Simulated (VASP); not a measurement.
# NdTl2P3 (P-6) in VASP: relaxation of cell and atoms with PBE

Aim: the relaxation of cell and atoms of NdTl2P3 with PBE.

Program: VASP 6.6.1. These are calculated values, not measurements. Logs are shortened: lines on timing, memory, paths and dates and some standing lists are left out, and cuts for length are marked.

### 1 The cell of the first run

Symmetry: P-6, No. 174, hexagonal system. Conventional cell: a = 4.707 Å, b = 4.707 Å, c = 8.795 Å, α = 90.00°, β = 90.00°, γ = 120.00°. Nd (site symmetry -6) has 6 P at 2.10 to 2.67 Å and 2 Tl at 2.76 Å within 2.8 Å. Within 3.6 Å of Tl (site symmetry 3) lie 1 Nd at 2.76 Å and 1 Tl at 3.28 Å and 3 P at 3.46 Å. P (site symmetry m) has 2 P at 1.77 Å and 1 Nd at 2.10 Å within 2.4 Å.

The cell was generated, and may not be a known phase.

### 2 Relaxation of cell and atoms, PBE

File INCAR:

```
ALGO = Normal
EDIFF = 1E-7
EDIFFG = -0.08
ENCUT = 500
GGA = PE
GGA_COMPAT = F
IBRION = 2
ISIF = 3
ISMEAR = 0
LASPH = T
LCHARG = F
LMAXMIX = 6
LREAL = F
LWAVE = F
NELM = 200
NELMIN = 4
NSW = 36
PREC = Accurate
SIGMA = 0.2
```

File KPOINTS:

```
k-points
0
Gamma
  4 4 2
```

File POSCAR:

```
NdTl2P3
1.0
    4.7066349800      0.0000000000      0.0000000000
   -2.3533174900      4.0760654600      0.0000000000
    0.0000000000      0.0000000000      8.7953524100
Nd Tl P
1 2 3
Direct
    0.6666666700      0.3333333300      0.0000000000
    0.6666666700      0.3333333300      0.6865144500
    0.6666666700      0.3333333300      0.3134855500
    0.0583733300      0.2408812800      0.0000000000
    0.7591187200      0.8174920500      0.0000000000
    0.1825079500      0.9416266700      0.0000000000
```

Potentials or basis: VASP PAW PBE potentials, release 64 (Nd_3, Tl_d, P), 4f in core.

On the command line:

```
> cat potpaw_PBE.64/Nd_3/POTCAR potpaw_PBE.64/Tl_d/POTCAR potpaw_PBE.64/P/POTCAR > POTCAR
> mpirun -np 1 vasp_std > vasp.out
```

OUTCAR:

```text
EDIFF = 1E-7
   EDIFFG = -0.08
   ENCUT = 500
   GGA = PE
   IBRION = 2
   ISIF = 3
   ISMEAR = 0
   LASPH = T
   LREAL = F
   NELM = 200
   NELMIN = 4
   NSW = 36
   PREC = Accurate

 ion  position               nearest neighbor table
   1  0.667  0.333  0.000-   4 2.10   6 2.10   5 2.10   5 2.67   6 2.67   4 2.67   3 2.76   2 2.76

   2  0.667  0.333  0.687-   1 2.76   3 3.28   4 3.46   6 3.46   5 3.46
   3  0.667  0.333  0.313-   1 2.76   2 3.28   4 3.46   6 3.46   5 3.46
   4  0.058  0.241  0.000-   6 1.77   5 1.77   1 2.10   1 2.67   2 3.46   3 3.46
   5  0.759  0.817  0.000-   6 1.77   4 1.77   1 2.10   1 2.67   2 3.46   3 3.46
   6  0.183  0.942  0.000-   5 1.77   4 1.77   1 2.10   1 2.67   3 3.46   2 3.46

  LATTYP: Found a hexagonal cell.
 ALAT       =     4.7066349800
 C/A-ratio  =     1.8687135177

  Lattice vectors:

 A1 = (   4.7066349800,   0.0000000000,   0.0000000000)
 A2 = (  -2.3533174900,   4.0760654600,   0.0000000000)
 A3 = (   0.0000000000,   0.0000000000,   8.7953524100)

Analysis of symmetry for initial positions (statically):
=====================================================================
 Subroutine PRICEL returns:
 Original cell was already a primitive cell.

 Routine SETGRP: Setting up the symmetry group for a
 hexagonal supercell.

 Subroutine GETGRP returns: Found  6 space group operations
 (whereof  6 operations were pure point group operations)
 out of a pool of 24 trial point group operations.

The static configuration has the point symmetry C_3h.

Analysis of symmetry for dynamics (positions and initial velocities):
=====================================================================
 Subroutine PRICEL returns:
 Original cell was already a primitive cell.

 Routine SETGRP: Setting up the symmetry group for a
 hexagonal supercell.

 Subroutine GETGRP returns: Found  6 space group operations
 (whereof  6 operations were pure point group operations)
 out of a pool of 24 trial point group operations.

The dynamic configuration has the point symmetry C_3h.

 Subroutine INISYM returns: Found  6 space group operations
 (whereof  6 operations are pure point group operations),
 and found     1 'primitive' translations

----------------------------------------------------------------------------------------

                                     Primitive cell

  volume of cell :     168.7349

  direct lattice vectors                    reciprocal lattice vectors
     4.706634980  0.000000000  0.000000000     0.212466020  0.122667314  0.000000000
    -2.353317490  4.076065460  0.000000000     0.000000000  0.245334627  0.000000000
     0.000000000  0.000000000  8.795352410     0.000000000  0.000000000  0.113696411

  length of vectors
     4.706634980  4.706634981  8.795352410     0.245334627  0.245334627  0.113696411

  position of ions in fractional coordinates (direct lattice)
     0.666666670  0.333333330  0.000000000
     0.666666670  0.333333330  0.686514450
     0.666666670  0.333333330  0.313485550
     0.058373330  0.240881280  0.000000000
     0.759118720  0.817492050  0.000000000
     0.182507950  0.941626670  0.000000000

  ion indices of the primitive-cell ions
   primitive index   ion index
                 1           1
                 2           2
                 3           3
                 4           4
                 5           5
                 6           6

----------------------------------------------------------------------------------------

 KPOINTS: k-points

Automatic generation of k-mesh.
 Grid dimensions read from file:
 generate k-points for:    4    4    2

 Generating k-lattice:

  Cartesian coordinates                     Fractional coordinates (reciprocal lattice)
     0.053116505  0.030666828  0.000000000     0.250000000  0.000000000  0.000000000
     0.000000000  0.061333657  0.000000000     0.000000000  0.250000000  0.000000000
     0.000000000  0.000000000  0.056848205     0.000000000  0.000000000  0.500000000

  Length of vectors
     0.061333657  0.061333657  0.056848205

  Shift w.r.t. Gamma in fractional coordinates (k-lattice)
     0.000000000  0.000000000  0.000000000

 Subroutine IBZKPT returns following result:
 ===========================================

 Found      8 irreducible k-points:

 Following reciprocal coordinates:
            Coordinates               Weight
  0.000000  0.000000  0.000000      1.000000
  0.250000 -0.000000  0.000000      6.000000
  0.500000 -0.000000  0.000000      3.000000
  0.250000  0.250000  0.000000      6.000000
  0.000000  0.000000  0.500000      1.000000
  0.250000 -0.000000  0.500000      6.000000
  0.500000 -0.000000  0.500000      3.000000
  0.250000  0.250000  0.500000      6.000000
   k-points           NKPTS =      8   k-points in BZ     NKDIM =      8   number of bands    NBANDS=     31
   number of dos      NEDOS =    301   number of ions     NIONS =      6
   total plane-waves  NPLWV =  82944
   dimension x,y,z NGX =    36 NGY =   36 NGZ =   64
   dimension x,y,z NGXF=    72 NGYF=   72 NGZF=  128
   ions per type =               1   2   3
   NGX,Y,Z   is equivalent  to a cutoff of  12.72, 12.72, 12.10 a.u.
   NGXF,Y,Z  is equivalent  to a cutoff of  25.43, 25.43, 24.19 a.u.
 SYSTEM =  unknown system
   PREC   = accura    normal or accurate (medium, high low for compatibility)
   ISTART =      0    job   : 0-new  1-cont  2-samecut
   ICHARG =      2    charge: 1-file 2-atom 10-const
   ISPIN  =      1    spin polarized calculation?
   LNONCOLLINEAR =      F non collinear calculations
   LSORBIT =      F    spin-orbit coupling
   LASPH  =      T    aspherical Exc in radial PAW
   ENCUT  =  500.0 eV  36.75 Ry    6.06 a.u.   8.58  8.58 16.04*2*pi/ulx,y,z
   NELM   =    200;   NELMIN=  4; NELMDL= -5     # of ELM steps
   EDIFF  = 0.1E-06   stopping-criterion for ELM
   LREAL  =      F    real-space projection
   EDIFFG = -.8E-01   stopping-criterion for IOM
   NSW    =     36    number of steps for IOM
   IBRION =      2    ionic relax: 0-MD 1-quasi-New 2-CG
   NFREE  =      1    steps in history (QN), initial steepest desc. (CG)
   ISIF   =      3    stress and relaxation
   ISYM   =      2    0-nonsym 1-usesym 2-fastsym
   POTIM  = 0.5000    time-step for ionic-motion
   TEBEG  =    0.0;   TEEND  =   0.0 temperature during run
   PSTRESS=    0.0 pullay stress
   NELECT =      52.0000    total number of electrons
   NUPDOWN=      -1.0000    fix difference up-down
   EMIN   =  10.00;   EMAX   =-10.00  energy-range for DOS
   EFERMI =   0.00;   METHOD = LEGACY
   ISMEAR =     0;   SIGMA  =   0.20  broadening in eV -4-tet -1-fermi 0-gaus
   EFERMI_NEDOS =   21; number of points for ismear=-14 and -15
   IALGO  =     38    algorithm
   IMIX   =      4    mixing-type and parameters
     AMIX     =   0.40;   BMIX     =  1.00
     AMIX_MAG =   1.60;   BMIX_MAG =  1.00
  volume/ion in A,a.u.               =      28.12       189.78
  Fermi-wavevector in a.u.,A,eV,Ry     =   1.105794  2.089648 16.636943  1.222781
  Thomas-Fermi vector in A             =   2.242286
   LORBIT       =      0    0 simple, 1 ext, 2 COOP (PROOUT), +10 PAW based schemes
   GGA     = PE    functional components
   LHFCALC =     F    Hartree Fock is set to
   AEXX    =    0.0000 exact exchange contribution
   IVDW    =     0    specifies the selected vdW correction
   LEPSILON=     F    determine dielectric tensor
   LRPA    =     F    only Hartree local field effects (RPA)
 conjugate gradient relaxation of ions
 non-spin polarized calculation
 Gauss-broadening in eV      SIGMA  =   0.20
  energy-cutoff  :      500.00
  volume of cell :      168.73
 maximum number of plane-waves:      4316
 NGX is ok and might be reduce to    36

--------------------------------------- Ionic step        1  -------------------------------------------

 number of electron      52.0000007 magnetization

 Free energy of the ion-electron system (eV)
  ---------------------------------------------------
  ext. energy  EPLUGINS =         0.00000000
  ---------------------------------------------------
  free energy    TOTEN  =        -9.31727914 eV

  energy without entropy =       -9.26850874  energy(sigma->0) =       -9.29289394

 E-fermi :   4.5301     XC(G=0):  -8.6133

 val. band max:        4.4857181772   @ k =   0.5000  -0.0000   0.5000
 cond. band min:       4.6919494406   @ k =   0.2500   0.2500   0.0000
 fundamental gap:      0.2062312634
 Fermi energy:         4.5301089044

 k-point     1 :       0.0000    0.0000    0.0000
  band No.  band energies     occupation
      1     -32.5482      2.00000
      2     -15.6726      2.00000
      3     -15.6726      2.00000
      4     -14.0267      2.00000
      5     -13.5175      2.00000
      6      -7.8312      2.00000
[... 338 lines left out ...]
  energy  without entropy=      -18.1896271277  energy(sigma->0) =      -18.27111542

--------------------------------------- Ionic step        3  -------------------------------------------

 number of electron      52.0000067 magnetization

 E-fermi :  -0.2103     XC(G=0):  -5.4327

 val. band max:       -0.2869417639   @ k =   0.5000  -0.0000   0.5000
 cond. band min:      -0.0689793890   @ k =   0.5000  -0.0000   0.5000
 fundamental gap:      0.2179623748
 Fermi energy:        -0.2103057767

 k-point     1 :       0.0000    0.0000    0.0000
  band No.  band energies     occupation
      1     -39.3590      2.00000
      2     -20.5265      2.00000
      3     -20.3917      2.00000
      4     -20.3917      2.00000
      5     -12.7988      2.00000
      6     -12.6029      2.00000
[... 294 lines left out ...]
  FREE ENERGIE OF THE ION-ELECTRON SYSTEM (eV)
  ---------------------------------------------------
  free  energy   TOTEN  =       -19.5186416234 eV

  energy  without entropy=      -19.4039376497  energy(sigma->0) =      -19.46128964

[... ionic steps 4 to 15 ...]

--------------------------------------- Ionic step       16  -------------------------------------------

 number of electron      51.9999982 magnetization

------------------------ aborting loop because EDIFF is reached ----------------------------------------

  FORCE on cell =-STRESS in cart. coord.  units (eV):
  Direction    XX          YY          ZZ          XY          YZ          ZX
  --------------------------------------------------------------------------------------
  -------------------------------------------------------------------------------------
  Total       -0.3848818     -0.3848818     -0.2609181     -0.0000000      0.0000000      0.0000000
  in kB       -2.3620767     -2.3620767     -1.6012930     -0.0000002      0.0000000      0.0000000
  external PRESSURE =      -2.1084821 kB  Pullay stress =       0.0000000 kB
[... 65 lines left out ...]
  energy  without entropy=      -24.4796742700  energy(sigma->0) =      -24.51657394

--------------------------------------- Ionic step       18  -------------------------------------------

 number of electron      51.9999989 magnetization

 Free energy of the ion-electron system (eV)
  ---------------------------------------------------
  ext. energy  EPLUGINS =         0.00000000
  ---------------------------------------------------
  free energy    TOTEN  =       -24.55695537 eV

  energy without entropy =      -24.48398666  energy(sigma->0) =      -24.52047102

 E-fermi :   1.8641     XC(G=0):  -7.0214

 val. band max:        1.8153749114   @ k =   0.2500   0.2500   0.0000
 cond. band min:       1.8918144685   @ k =   0.0000   0.0000   0.0000
 fundamental gap:      0.0764395571
 Fermi energy:         1.8641247889

 k-point     1 :       0.0000    0.0000    0.0000
  band No.  band energies     occupation
      1     -35.6222      2.00000
      2     -16.9822      2.00000
      3     -16.9822      2.00000
      4     -16.9628      2.00000
      5     -11.9147      2.00000
      6     -10.5711      2.00000
[... 294 lines left out ...]
  FREE ENERGIE OF THE ION-ELECTRON SYSTEM (eV)
  ---------------------------------------------------
  free  energy   TOTEN  =       -24.5569553689 eV

  energy  without entropy=      -24.4839866622  energy(sigma->0) =      -24.52047102

 reached required accuracy - stopping structural energy minimisation
```

Run time: 16 min. Hardware: 1 thread of Intel Xeon Platinum 8488C (Sapphire Rapids), shared host; peak memory 0.29 GiB.

Results:

* Free energy: -24.5570 eV
* Relaxed volume: 43.12 Å³/atom
* Relaxed cell: a = 5.651 Å, b = 5.651 Å, c = 9.357 Å, α = 90.00°, β = 90.00°, γ = 120.00°
* Space group after relaxing (to 0.1 Å): P-6m2 (No. 187)
* Energy gained by relaxing: 2539.9 meV/atom
* Ionic steps: 18
* Pressure after relaxing: 0.0 GPa
* Largest force after relaxing: 0.075 eV/Å
* Band gap on the k mesh: zero (bands 26 and 27 overlap by 0.81 eV)

Forces on the atoms (eV/Å):
```
Nd   0.000  0.000  0.000
Tl   0.000  0.000  0.043
Tl   0.000  0.000 -0.043
P   -0.057 -0.049  0.000
P    0.071 -0.025  0.000
P   -0.014  0.074  0.000
```

The path:
| step | energy change (eV) | largest force (eV/Å) | pressure (GPa) | volume (Å³) |
| --- | --- | --- | --- | --- |
| 1 | 0.0000 | 16.5828 | 49.68 | 168.73 |
| 2 | -9.0353 | 2.5884 | -4.88 | 460.58 |
| 3 | -10.2014 | 2.2049 | -4.57 | 414.58 |
| 4 | -11.0843 | 1.9516 | -4.48 | 380.76 |
| 5 | -13.6004 | 1.7394 | -0.70 | 262.77 |
| 6 | -13.5879 | 1.7917 | -0.11 | 257.11 |
| 7 | -13.5960 | 1.7689 | -0.35 | 259.41 |
| 8 | -14.2992 | 1.8704 | -0.57 | 258.14 |
| 9 | -14.3430 | 0.7582 | 3.53 | 251.38 |
| 10 | -14.7466 | 1.5466 | 0.10 | 255.78 |
| 11 | -14.7896 | 1.2271 | 0.66 | 254.71 |
| 12 | -15.0661 | 0.3638 | 0.68 | 261.62 |
| 13 | -15.0667 | 0.3068 | 0.66 | 261.36 |
| 14 | -15.1796 | 0.4962 | -1.10 | 269.90 |
| 15 | -15.1847 | 0.4117 | -0.83 | 268.35 |
| 16 | -15.2357 | 0.0977 | -0.21 | 261.06 |
| 17 | -15.2362 | 0.1227 | -0.14 | 260.33 |
| 18 | -15.2397 | 0.0749 | -0.02 | 258.74 |

Final structure:
```
CELL_PARAMETERS angstrom
5.65064 0.00000 0.00000
-2.82532 4.89360 0.00000
0.00000 0.00000 9.35696
ATOMIC_POSITIONS crystal
Nd 0.66667 0.33333 0.00000
Tl 0.66667 0.33333 0.66576
Tl 0.66667 0.33333 0.33424
P 0.20275 0.40200 0.00000
P 0.59800 0.80076 0.00000
P 0.19924 0.79725 0.00000
```

Caveat: the k points lie up to 0.34 Å⁻¹ apart in the final cell, too coarse for converged energies and pressures of a metal; the volume moved by over 15 % at a fixed basis, so the end points are rough; spin-orbit coupling is left out, which moves the levels of the heavy elements; the 4f electrons are frozen in the core, so they carry no moment and show no levels; the relaxation stopped at a loose force limit of 0.08 eV/Å, so its end isn't a converged minimum. Spin polarisation is off, so any magnetic state and its effect on volume and gap are missing.

The gap in the log of VASP goes by the Fermi energy; the results here count the filled bands.